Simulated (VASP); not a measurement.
A run of VASP 6.6.1:

Contents of INCAR:

```
SYSTEM = MoH6
PREC = Accurate ; ENCUT = 500
EDIFF = 1E-6 ; ISMEAR = 0
SIGMA = 0.1 ; LREAL = .FALSE.
LASPH = .TRUE. ; NELM = 120
ALGO = Normal ; ISIF = 2
LWAVE = .FALSE. ; LCHARG = .FALSE.
GGA = PE ; NBANDS = 33
GGA_COMPAT = .FALSE.
```

Contents of KPOINTS:

```
regular mesh
0
G
  6 6 1
  0 0 0
```

POSCAR

```
MoH6
1.0
    2.8183897679      0.0000000000      0.0000000000
   -1.4091948840      2.4407971368      0.0000000000
    0.0000000000      0.0000000000     20.5385429660
H Mo
12 2
Direct
    0.0000000000      0.0000000000      0.8922211017
    0.0000000000      0.0000000000      0.1077788983
    0.6666666667      0.3333333333      0.6466536399
    0.6666666667      0.3333333333      0.6102738461
    0.3333333333      0.6666666667      0.7765384464
    0.3333333333      0.6666666667      0.7401268549
    0.0000000000      0.0000000000      0.4818110355
    0.0000000000      0.0000000000      0.5181889645
    0.6666666667      0.3333333333      0.2234615536
    0.6666666667      0.3333333333      0.2598731451
    0.3333333333      0.6666666667      0.3533463601
    0.3333333333      0.6666666667      0.3897261539
    0.6666666667      0.3333333333      0.9431885775
    0.3333333333      0.6666666667      0.0568114225
```

Potentials or basis: VASP PAW PBE potentials, release 64 (H, Mo_sv).

Launch:

```sh
$ cat potpaw_PBE.64/H/POTCAR potpaw_PBE.64/Mo_sv/POTCAR > POTCAR
$ mpirun -np 1 vasp_std > vasp.out
```

Hardware: 1 thread of Intel Xeon 8481C, with other jobs on the host.

**Question.** How long does it take, and how much memory?

**Answer.** It took 60 s on 1 thread of Intel Xeon 8481C, with other jobs on the host, peak memory 0.27 GiB. Counts: scf iterations 15, k points 7.
